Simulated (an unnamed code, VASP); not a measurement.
## Two plane-wave programs on LiF

The input INCAR:

```
ALGO = Normal ; EDIFF = 1E-6
ENCUT = 520 ; GGA = CA
ISIF = 2 ; ISMEAR = 0
LASPH = True ; LCHARG = True
LELF = True ; LREAL = False
LVHAR = True ; LWAVE = False
NBANDS = 18 ; NELM = 80
PREC = Accurate ; SIGMA = 0.05
```

KPOINTS

```
k-points
0
Gamma
  9 9 6
```

File POSCAR:

```
LiF
1.0
    2.9655108028      0.0000000000      0.0000000000
   -1.4827554014      2.5682076904      0.0000000000
    0.0000000000      0.0000000000      4.2415701012
Li F
2 2
Direct
    0.3333333333      0.6666666667      0.3839784076
    0.6666666667      0.3333333333      0.8839784076
    0.3333333333      0.6666666667      0.9910195924
    0.6666666667      0.3333333333      0.4910195924
```

Input for the unnamed code:

```yaml
crystal:
  lattice:
    - [2.9655108028, 0.0, 0.0]
    - [-1.4827554014, 2.5682076904, 0.0]
    - [0.0, 0.0, 4.2415701012]
  atoms:
    - { symbol: Li, position: [0.3333333333, 0.6666666667, 0.3839784076] }
    - { symbol: Li, position: [0.6666666667, 0.3333333333, 0.8839784076] }
    - { symbol: F, position: [0.3333333333, 0.6666666667, 0.9910195924] }
    - { symbol: F, position: [0.6666666667, 0.3333333333, 0.4910195924] }
basis:
  ecutwfc: 520.0
kpoints:
  mp_grid: { grid: [9, 9, 6] }
hamiltonian:
  xc: lda
scf:
  occupations: { method: gaussian, width: 0.05 }
output:
  forces: true
  stress: true
  eigenvalues: true
```

Alike in both runs: task single point; functional LDA; k mesh 9 × 9 × 6; occupations gaussian, width 0.05 eV; no spin polarisation.

```csv
,VASP,unnamed code
version,VASP 6.6.1,unnamed code
potentials or method,"VASP PAW LDA potentials, release 64 (Li_sv, F)","scalar-relativistic, plane waves, PAW"
plane-wave cutoff (eV),520,520
valence electrons in the cell,20,20
```

```csv
,VASP,unnamed code,unnamed code less VASP
gap on the k mesh at the Fermi level (eV),8.53,8.55,+0.019
least direct gap on the mesh (eV),8.53,8.55,+0.019
rms of the force components (eV/Å),0.431,0.421,-0.0100
```

LDA's correlation is that of Perdew and Zunger in VASP and of Perdew and Wang (1992) in the unnamed code. Atom by atom the forces differ by 0.010 eV/Å (rms over components).

Noted on VASP's run: the cutoff is under 1.25 times that of the potentials, so the pressure is a little rough.

Time and hardware:

- unnamed code: 0.69 s of wall time on 1 thread of an AMD EPYC 9R45 (Zen 5), started by `dft run input.yaml --threads 1 --pin off --max-ram 2048MiB --backend cpu --events-out ev --progress --plain --runs-dir out`.

Each run was timed once on a shared host, so it is rough. A time includes anything else that the run computed. The unnamed code was a development build.
